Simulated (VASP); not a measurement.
# CoO: single point with r2SCAN

CoO:

```
Co O
1.0
     1.47474    0.85144    2.39012
    -1.47474    0.85144    2.39012
     0.00000   -1.70288    2.39012
Co O
1 1
Direct
  0.00000 0.00000 0.00000
  0.50000 0.50000 0.50000
```

- Program: VASP 6.6.1
- Task: single point
- Functional: r2SCAN
- Potentials or basis: VASP PAW PBE potentials, release 64 (Co_sv, O)
- Cutoff: 770 eV
- k mesh: 11 × 11 × 11
- Occupations: fermi-dirac, width 0.05 eV
- Spin: collinear spin, ferromagnetic start
- Starting moments: [2.0, 0.0] μB
- Dipole correction: no
- Further INCAR settings: ALGO = Normal; EDIFF = 1e-06; NBANDS = 22

```json
{
 "Pressure": "9.1 GPa",
 "Band gap on the k mesh": "zero (filled and empty bands overlap)",
 "Net moment": "3.00 μB per cell",
 "Site moments": "Co +2.63; O +0.30 μB",
 "Valence electrons inside the program's atomic spheres": "Co 14.91; O 5.08"
}
```

Stress tensor (GPa, compression positive):
```
9.82 0.00 0.00
0.00 9.82 0.00
0.00 0.00 7.60
```

Levels at points of the mesh, in eV from the Fermi level:
Spin up:
```tsv
k point	band 10	band 11	band 12	band 13	band 14	band 15	band 16	band 17
(0.00, 0.00, 0.00)	-3.73	-3.73	-3.65	-3.34	1.68	17.63	18.99	18.99
```
Spin down:
| k point | band 7 | band 8 | band 9 | band 10 | band 11 | band 12 | band 13 | band 14 |
| --- | --- | --- | --- | --- | --- | --- | --- | --- |
| (0.00, 0.00, 0.00) | -2.99 | -2.96 | -1.67 | -1.10 | -1.10 | 0.95 | 0.95 | 2.51 |

Wall time 19 min on 1 thread of Intel(R) Xeon(R) Platinum 8259CL CPU @ 2.50GHz (Skylake/Cascade Lake) (shared host), peak memory 0.29 GiB.

Caveat: the cell stands under pressure; the PAW data sets were made with another functional, which shifts forces and pressure a little; a cell with one magnetic atom can't hold antiferromagnetic order, which such compounds often take; semilocal functionals often make such compounds metallic where correlation or magnetic order opens a gap, which also shifts bond lengths. With open d or f shells a metallic result of r2SCAN can be an artefact of self-interaction; +U or a hybrid may open a gap.
